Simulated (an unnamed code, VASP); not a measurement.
# P3C: VASP beside the unnamed code

```
CELL_PARAMETERS angstrom
8.70647 0.00000 0.00000
-4.35324 7.54003 0.00000
0.00000 0.00000 3.37627
ATOMIC_POSITIONS crystal
P 0.24979 0.49957 0.25000
P 0.50043 0.75021 0.25000
P 0.24979 0.75021 0.25000
P 0.75021 0.50043 0.75000
P 0.49957 0.24979 0.75000
P 0.75021 0.24979 0.75000
C 0.33333 0.66667 0.75000
C 0.66667 0.33333 0.25000
```

Change from the starting cell: species swapped into the ScAu3 type (P6_3/mmc, No. 194).

Alike in both runs: functional PBE; k mesh 3 × 3 × 6; occupations gaussian, width 0.1 eV; no spin polarisation.

The unnamed code relaxed the structure, and its values are those at the end. VASP's run is a single point on that final structure, the one shown.

|  | VASP | unnamed code |
| --- | --- | --- |
| version | VASP 6.6.1 | unnamed code |
| potentials or method | VASP PAW PBE potentials, release 64 (P, C_h) | scalar-relativistic, plane waves, PAW |
| plane-wave cutoff (eV) | 1300 | 420 |
| valence electrons in the cell | 38 | 38 |

|  | VASP | unnamed code | unnamed code less VASP |
| --- | --- | --- | --- |
| gap on the k mesh at the Fermi level (eV) | none | none | - |
| pressure (GPa) | -0.1 | 0.1 | +0.29 |
| rms of the force components (eV/Å) | 0.063 | 0.007 | -0.0559 |

A gap of «none» marks a metal or a gap that the smearing closes.

Cost of the runs:

- unnamed code: 53 s of wall time on 1 thread of an Intel Xeon at 2.7 GHz, started by `dft run input.yaml --threads 1 --pin off --max-ram 2560MiB --backend cpu --events-out ev --progress --plain --runs-dir out`.

Each run was timed once on a shared host, so it is rough. The unnamed code's time covers its whole relaxation, of 7 steps. The unnamed code was a development build.
